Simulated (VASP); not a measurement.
# Zr7B8 (a cell with a defect) in VASP: notebook

The runs below take Zr7B8 (a cell with a defect) through single point, with PBE.

Program: VASP 6.6.1. These are calculated values, not measurements. Logs are shortened: lines on timing, memory, paths and dates and some standing lists are left out, and cuts for length are marked.

## Step 1: The cell of the first run

The cell holds a defect, 15 atoms: a = 6.634 Å, b = 6.634 Å, c = 6.634 Å, α = 60.00°, β = 60.00°, γ = 60.00°.

## Step 2: Single point, PBE

Input file INCAR:

```
SYSTEM = Zr7B8
PREC     = Accurate       ! precision mode
ENCUT    = 420            ! plane-wave cutoff, eV
EDIFF    = 1E-6           ! SCF threshold, eV
ISMEAR   = 0              ! smearing method
SIGMA    = 0.1            ! smearing width, eV
LREAL    = .False.        ! projectors in reciprocal space
LASPH    = .True.         ! aspherical terms in the spheres
NELM     = 120            ! most SCF steps
ALGO     = Normal         ! electronic algorithm
ISIF     = 2              ! what is computed and relaxed
LWAVE    = .False.        ! write WAVECAR
LCHARG   = .False.        ! write CHGCAR
GGA      = PE             ! functional
NBANDS   = 67             ! bands
GGA_COMPAT= .False.
```

Input file KPOINTS:

```
Automatic mesh
0
Gamma
  3 3 3
  0 0 0
```

Input file POSCAR:

```
Zr7B8
1.0
    0.0000000000      4.6910940000      4.6910940000
    4.6910940000      0.0000000000      4.6910940000
    4.6910940000      4.6910940000      0.0000000000
Zr B
7 8
Direct
   -0.1252861273     -0.0404645484      0.0758620484
   -0.0309595161      0.0099509837      0.5262105172
    0.0439531802      0.4140617306     -0.0098683804
    0.0104215563      0.5295550462      0.5001307797
    0.4193491966      0.0356687587      0.6164784803
    0.4772143769      0.5034084800      0.0187684365
    0.5154501274      0.5677590345      0.4669637829
    0.3938726233      0.0432955511      0.1863734771
    0.5371162889      0.1816328984      0.8699817143
    0.2514112913      0.8848505274      0.1609234434
    0.2060845509      0.7453075978      0.7908065794
    0.6980744790      0.2500815375      0.2904139205
    0.7658833952      0.2910197493      0.7309746937
    0.5703688734      0.8526028257     -0.0037603169
    0.7518345401      0.7286691548      0.7747349552
```

Potentials or basis: VASP PAW PBE potentials, release 64 (Zr_sv, B).

Run with:

```sh
$ cat potpaw_PBE.64/Zr_sv/POTCAR potpaw_PBE.64/B/POTCAR > POTCAR
$ mpirun -np 1 vasp_std > vasp.out
```

OUTCAR:

```text
SYSTEM = Zr7B8
   PREC = Accurate
   ENCUT = 420
   EDIFF = 1E-6
   ISMEAR = 0
   LREAL = .False.
   LASPH = .True.
   NELM = 120
   ISIF = 2
   GGA = PE

 ion  position               nearest neighbor table
   1  0.875  0.960  0.076-  13 2.37  11 2.42  12 2.44  10 2.59   9 2.61   8 2.71  14 2.78   4 2.97
                             6 3.20   2 3.24   5 3.42   3 3.42   5 3.45   3 3.47   7 3.53   2 3.54
   2  0.969  0.010  0.526-  13 2.31  15 2.35  11 2.36  12 2.38  10 2.45   8 2.62   9 2.74  14 3.01
                             4 3.15   3 3.18   1 3.24   5 3.31   7 3.32   7 3.39   5 3.42   4 3.51
   3  0.044  0.414  0.990-  11 2.40  15 2.43  12 2.49   8 2.69   9 2.70  10 2.87  14 3.03   4 3.04
                             2 3.18   6 3.32   7 3.42   6 3.42   1 3.42   7 3.45   1 3.47   5 3.53
   4  0.010  0.530  0.500-  15 2.24  13 2.27  10 2.84   1 2.97   3 3.04   5 3.06   2 3.15   6 3.15
                             7 3.28   7 3.38   6 3.50   2 3.51   5 3.69   3 3.71
   5  0.419  0.036  0.616-  12 2.38  15 2.41  11 2.43  14 2.66   9 2.84   8 2.92  10 2.96   4 3.06
                             6 3.16   2 3.31   7 3.39   1 3.42   2 3.42   1 3.45   7 3.46   3 3.53
   6  0.477  0.503  0.019-  12 2.32  11 2.35  15 2.35  13 2.37   9 2.56  10 2.59  14 2.60   8 2.92
                             4 3.15   5 3.16   1 3.20   3 3.32   7 3.35   7 3.36   3 3.42   4 3.50
   7  0.515  0.568  0.467-  12 2.40  13 2.42  11 2.43   9 2.63  14 2.67   8 2.67  10 2.69   4 3.28
                             2 3.32   6 3.35   6 3.36   4 3.38   5 3.39   2 3.39   3 3.42   3 3.45
   8  0.394  0.043  0.186-   9 1.76  14 1.79  10 1.83   2 2.62   7 2.67   3 2.69   1 2.71   5 2.92
                             6 2.92
   9  0.537  0.182  0.870-  13 1.65   8 1.76  14 1.84   6 2.56   1 2.61   7 2.63   3 2.70   2 2.74
                             5 2.84
  10  0.251  0.885  0.161-  14 1.78   8 1.83   2 2.45   1 2.59   6 2.59   7 2.69   4 2.84   3 2.87
                             5 2.96
  11  0.206  0.745  0.791-   6 2.35   2 2.36   3 2.40   1 2.42   5 2.43   7 2.43
  12  0.698  0.250  0.290-   6 2.32   2 2.38   5 2.38   7 2.40   1 2.44   3 2.49
  13  0.766  0.291  0.731-   9 1.65   4 2.27   2 2.31   1 2.37   6 2.37   7 2.42
  14  0.570  0.853  0.996-  15 1.65  10 1.78   8 1.79   9 1.84   6 2.60   5 2.66   7 2.67   1 2.78
                             2 3.01   3 3.03
  15  0.752  0.729  0.775-  14 1.65   4 2.24   2 2.35   6 2.35   5 2.41   3 2.43

  LATTYP: Found a face centered cubic cell.
 ALAT       =     9.3821880000

  Lattice vectors:

 A1 = (   0.0000000000,   4.6910940000,   4.6910940000)
 A2 = (   4.6910940000,   0.0000000000,   4.6910940000)
 A3 = (   4.6910940000,   4.6910940000,   0.0000000000)

Analysis of symmetry for initial positions (statically):
=====================================================================
 Subroutine PRICEL returns:
 Original cell was already a primitive cell.

 Routine SETGRP: Setting up the symmetry group for a
 face centered cubic supercell.

 Subroutine GETGRP returns: Found  1 space group operations
 (whereof  1 operations were pure point group operations)
 out of a pool of 48 trial point group operations.

The static configuration has the point symmetry C_1 .

Analysis of symmetry for dynamics (positions and initial velocities):
=====================================================================
 Subroutine PRICEL returns:
 Original cell was already a primitive cell.

 Routine SETGRP: Setting up the symmetry group for a
 face centered cubic supercell.

 Subroutine GETGRP returns: Found  1 space group operations
 (whereof  1 operations were pure point group operations)
 out of a pool of 48 trial point group operations.

The dynamic configuration has the point symmetry C_1 .

 Subroutine INISYM returns: Found  1 space group operations
 (whereof  1 operations are pure point group operations),
 and found     1 'primitive' translations

----------------------------------------------------------------------------------------

                                     Primitive cell

  volume of cell :     206.4678

  direct lattice vectors                    reciprocal lattice vectors
     0.000000000  4.691094000  4.691094000    -0.106584946  0.106584946  0.106584946
     4.691094000  0.000000000  4.691094000     0.106584946 -0.106584946  0.106584946
     4.691094000  4.691094000  0.000000000     0.106584946  0.106584946 -0.106584946

  length of vectors
     6.634208757  6.634208757  6.634208757     0.184610542  0.184610542  0.184610542

  position of ions in fractional coordinates (direct lattice)
[... 63 lines left out ...]
  0.333333  0.000000  0.000000      2.000000
  0.000000  0.333333  0.000000      2.000000
  0.000000  0.000000  0.333333      2.000000
  0.333333  0.333333  0.333333      2.000000
  0.333333  0.333333  0.000000      2.000000
  0.000000  0.333333  0.333333      2.000000
  0.333333  0.000000  0.333333      2.000000
 -0.333333  0.333333  0.000000      2.000000
  0.000000 -0.333333  0.333333      2.000000
  0.333333  0.000000 -0.333333      2.000000
  0.333333  0.333333 -0.333333      2.000000
 -0.333333  0.333333 -0.333333      2.000000
  0.333333 -0.333333 -0.333333      2.000000
   k-points           NKPTS =     14   k-points in BZ     NKDIM =     14   number of bands    NBANDS=     67
   number of dos      NEDOS =    301   number of ions     NIONS =     15
   total plane-waves  NPLWV = 110592
   dimension x,y,z NGX =    48 NGY =   48 NGZ =   48
   dimension x,y,z NGXF=    96 NGYF=   96 NGZF=   96
   ions per type =               7   8
   NGX,Y,Z   is equivalent  to a cutoff of  12.03, 12.03, 12.03 a.u.
   NGXF,Y,Z  is equivalent  to a cutoff of  24.06, 24.06, 24.06 a.u.
 SYSTEM =  Zr7B8
   PREC   = accura    normal or accurate (medium, high low for compatibility)
   ISTART =      0    job   : 0-new  1-cont  2-samecut
   ICHARG =      2    charge: 1-file 2-atom 10-const
   ISPIN  =      1    spin polarized calculation?
   LNONCOLLINEAR =      F non collinear calculations
   LSORBIT =      F    spin-orbit coupling
   LASPH  =      T    aspherical Exc in radial PAW
   ENCUT  =  420.0 eV  30.87 Ry    5.56 a.u.  11.09 11.09 11.09*2*pi/ulx,y,z
   NELM   =    120;   NELMIN=  2; NELMDL= -5     # of ELM steps
   EDIFF  = 0.1E-05   stopping-criterion for ELM
   LREAL  =      F    real-space projection
   EDIFFG = 0.1E-04   stopping-criterion for IOM
   NSW    =      0    number of steps for IOM
   IBRION =     -1    ionic relax: 0-MD 1-quasi-New 2-CG
   NFREE  =      0    steps in history (QN), initial steepest desc. (CG)
   ISIF   =      2    stress and relaxation
   ISYM   =      2    0-nonsym 1-usesym 2-fastsym
   POTIM  = 0.5000    time-step for ionic-motion
   TEBEG  =    0.0;   TEEND  =   0.0 temperature during run
   PSTRESS=    0.0 pullay stress
   NELECT =     108.0000    total number of electrons
   NUPDOWN=      -1.0000    fix difference up-down
   EMIN   =  10.00;   EMAX   =-10.00  energy-range for DOS
   EFERMI =   0.00;   METHOD = LEGACY
   ISMEAR =     0;   SIGMA  =   0.10  broadening in eV -4-tet -1-fermi 0-gaus
   EFERMI_NEDOS =   21; number of points for ismear=-14 and -15
   IALGO  =     38    algorithm
   IMIX   =      4    mixing-type and parameters
     AMIX     =   0.40;   BMIX     =  1.00
     AMIX_MAG =   1.60;   BMIX_MAG =  1.00
  volume/ion in A,a.u.               =      13.76        92.89
  Fermi-wavevector in a.u.,A,eV,Ry     =   1.319062  2.492666 23.673119  1.739925
  Thomas-Fermi vector in A             =   2.448987
   LORBIT       =      0    0 simple, 1 ext, 2 COOP (PROOUT), +10 PAW based schemes
   GGA     = PE    functional components
   LHFCALC =     F    Hartree Fock is set to
   AEXX    =    0.0000 exact exchange contribution
   IVDW    =     0    specifies the selected vdW correction
   LEPSILON=     F    determine dielectric tensor
   LRPA    =     F    only Hartree local field effects (RPA)
 non-spin polarized calculation
 Gauss-broadening in eV      SIGMA  =   0.10
  energy-cutoff  :      420.00
  volume of cell :      206.47
 maximum number of plane-waves:      4056
 NGX is ok and might be reduce to    48
   NGX = 23   NGY = 23   NGZ = 23

 number of electron     108.0000000 magnetization

 Free energy of the ion-electron system (eV)
  ---------------------------------------------------
  ext. energy  EPLUGINS =         0.00000000
  ---------------------------------------------------
  free energy    TOTEN  =      -119.02295065 eV

  energy without entropy =     -118.98308265  energy(sigma->0) =     -119.00301665

 E-fermi :   8.4927     XC(G=0): -11.6000

 val. band max:        8.4628299796   @ k =   0.3333   0.3333   0.3333
 cond. band min:       8.5077661257   @ k =   0.3333   0.0000   0.3333
 fundamental gap:      0.0449361461
 Fermi energy:         8.4927036854

 k-point     1 :       0.0000    0.0000    0.0000
  band No.  band energies     occupation
      1     -39.8975      2.00000
      2     -39.8306      2.00000
      3     -39.7080      2.00000
      4     -39.6468      2.00000
      5     -39.6216      2.00000
      6     -39.3546      2.00000
[... 955 lines left out ...]
     65      11.6955      0.00000
     66      11.8567      0.00000
 [bands above 66 left out]

------------------------ aborting loop because EDIFF is reached ----------------------------------------

  FORCE on cell =-STRESS in cart. coord.  units (eV):
  Direction    XX          YY          ZZ          XY          YZ          ZX
  --------------------------------------------------------------------------------------
  -------------------------------------------------------------------------------------
  Total        3.6661312      3.3107527      1.5199773      0.0066565     -2.9097235      0.4157479
  in kB       28.4489465     25.6912314     11.7949273      0.0516539    -22.5792705      3.2261772
  external PRESSURE =      21.9783684 kB  Pullay stress =       0.0000000 kB

 VOLUME and BASIS-vectors are now :
 -----------------------------------------------------------------------------
  energy-cutoff  :      420.00
  volume of cell :      206.47
      direct lattice vectors                 reciprocal lattice vectors
     0.000000000  4.691094000  4.691094000    -0.106584946  0.106584946  0.106584946
     4.691094000  0.000000000  4.691094000     0.106584946 -0.106584946  0.106584946
     4.691094000  4.691094000  0.000000000     0.106584946  0.106584946 -0.106584946

 POSITION                                       TOTAL-FORCE (eV/Angst)
 -----------------------------------------------------------------------------------
      4.85715      4.45924      8.60464        -0.001069     -0.003171      0.001603
      2.51518      7.01436      4.59254         0.002233      0.001196      0.001111
      6.58720      4.85099      2.14859         0.000927      0.002616     -0.002616
      4.83035      2.39505      2.53308        -0.000357      0.004969      0.002160
      3.05928      4.85917      2.13453         0.003362     -0.000184     -0.001485
      2.44958      2.32670      4.60019        -0.000947     -0.000850     -0.003389
      4.85398      4.60860      5.08144        -0.001678      0.004260     -0.000645
      1.07740      2.72199      2.05080         0.005002      0.001418      0.002132
      4.93322      6.60083      3.37172        -0.003627     -0.006952     -0.010763
      4.90582      1.93430      5.33031        -0.002321     -0.002361     -0.001157
      7.20606      4.67651      4.46307         0.001027     -0.004807     -0.001905
      2.53552      4.63709      4.44789        -0.001183      0.004268      0.000499
      4.79427      7.02190      4.95803         0.001044     -0.000156      0.010680
      8.67309      7.34911      6.67529         0.006551      0.001636      0.003950
      7.05261      7.16128      6.94518        -0.008963     -0.001882     -0.000177
 -----------------------------------------------------------------------------------
    total drift:                               -0.000112     -0.000204     -0.000258

  FREE ENERGIE OF THE ION-ELECTRON SYSTEM (eV)
  ---------------------------------------------------
  free  energy   TOTEN  =      -119.0229506496 eV

  energy  without entropy=     -118.9830826477  energy(sigma->0) =     -119.00301665
```

Run time: 8.4 min. Hardware: 1 thread of Intel Xeon 8259CL, shared host; peak memory 0.36 GiB.

What came out:

* Free energy: -119.0230 eV
* Pressure: 2.2 GPa
* Largest force: 0.013 eV/Å
* Band gap on the k mesh: zero (bands 54 and 55 overlap by 0.63 eV)

Forces in eV/Å, atoms in the order of the input:
```
Zr  -0.001 -0.003  0.002
Zr   0.002  0.001  0.001
Zr   0.001  0.003 -0.003
Zr   0.000  0.005  0.002
Zr   0.003  0.000 -0.001
Zr  -0.001 -0.001 -0.003
Zr  -0.002  0.004 -0.001
B    0.005  0.001  0.002
B   -0.004 -0.007 -0.011
B   -0.002 -0.002 -0.001
B    0.001 -0.005 -0.002
B   -0.001  0.004  0.000
B    0.001  0.000  0.011
B    0.007  0.002  0.004
B   -0.009 -0.002  0.000
```

Caveat: the k points lie up to 0.39 Å⁻¹ apart, too coarse for converged energies and pressures of a metal.

## Step 3: Single point, PBE

Input file INCAR:

```
PREC = Accurate
ENCUT = 420
EDIFF = 1E-6
ISMEAR = 0
SIGMA = 0.1
LREAL = False
LASPH = True
NELM = 120
ALGO = Normal
ISIF = 2
LWAVE = False
LCHARG = False
GGA = PE
NBANDS = 67
GGA_COMPAT = False
```

Input file KPOINTS:

```
Automatic mesh
0
Gamma
  3 3 3
```

Input file POSCAR:

```
Zr7B8
1.0
    0.0000000000      4.6910940000      4.6910940000
    4.6910940000      0.0000000000      4.6910940000
    4.6910940000      4.6910940000      0.0000000000
Zr B
7 8
Direct
    0.0145015214      0.0001080771      0.1276928154
   -0.1598581269      0.0611103721      0.6533784017
   -0.0831884844      0.4937089302      0.1133850654
    0.1885042167      0.3039875134      0.5739714446
    0.5850915586     -0.1007800100      0.3871225987
    0.4890568170      0.4627386490      0.0199662382
    0.3739915465      0.5790130191      0.5664782032
    0.2118053912      0.1065352773      0.2749591034
    0.4152033619      0.1190681747      0.9785440241
    0.4605504601      0.8979168825     -0.1644110095
    0.2451632817      0.8696523668      0.7813793542
    0.6365923386      0.2674340996      0.3471939594
    0.7797994455      0.4597254926      0.6241538754
    0.3986441116      0.7961388111      0.1549553260
    0.8056546085      0.6805093865      0.6820623292
```

Potentials or basis: VASP PAW PBE potentials, release 64 (Zr_sv, B).

Run with:

```sh
$ cat potpaw_PBE.64/Zr_sv/POTCAR potpaw_PBE.64/B/POTCAR > POTCAR
$ mpirun -np 1 vasp_std > vasp.out
```

It took 8.3 min on 1 thread of Intel Xeon 8259CL, shared host; peak memory 0.37 GiB.

The run converged. Its results:

```
Free energy            : -115.5466 eV
Pressure               : 1.3 GPa
Largest force          : 2.873 eV/Å
Band gap on the k mesh : zero (bands 54 and 55 overlap by 0.13 eV)
```

Forces on the atoms (eV/Å):
```
Zr  -0.232  0.630 -0.247
Zr   0.331  0.180 -0.724
Zr   0.734 -0.064  0.616
Zr   0.551 -0.440 -1.019
Zr   0.192  0.825  0.151
Zr  -0.886 -0.515 -0.444
Zr   0.199 -0.417 -0.881
B   -0.782  0.255  0.292
B   -0.032 -0.994 -0.522
B   -0.080  0.506  0.693
B   -0.517 -0.655 -0.598
B   -0.445 -0.254 -0.146
B    0.381 -1.241  0.625
B    0.713  1.544  2.315
B   -0.125  0.639 -0.112
```

Stress tensor (GPa, compression positive):
```
-2.03 -1.29 -0.85
-1.29 -1.65  0.06
-0.85  0.06  7.56
```

Levels at points of the mesh, in eV from the Fermi level:
```tsv
k point	band 50	band 51	band 52	band 53	band 54	band 55	band 56	band 57	band 58	band 59
(0.00, 0.00, 0.00)	-1.34	-1.04	-0.92	-0.37	-0.10	0.03	0.28	0.43	0.82	1.28
```

Caveat: the k points lie up to 0.39 Å⁻¹ apart.

(Part 1 of 2 ends here.)
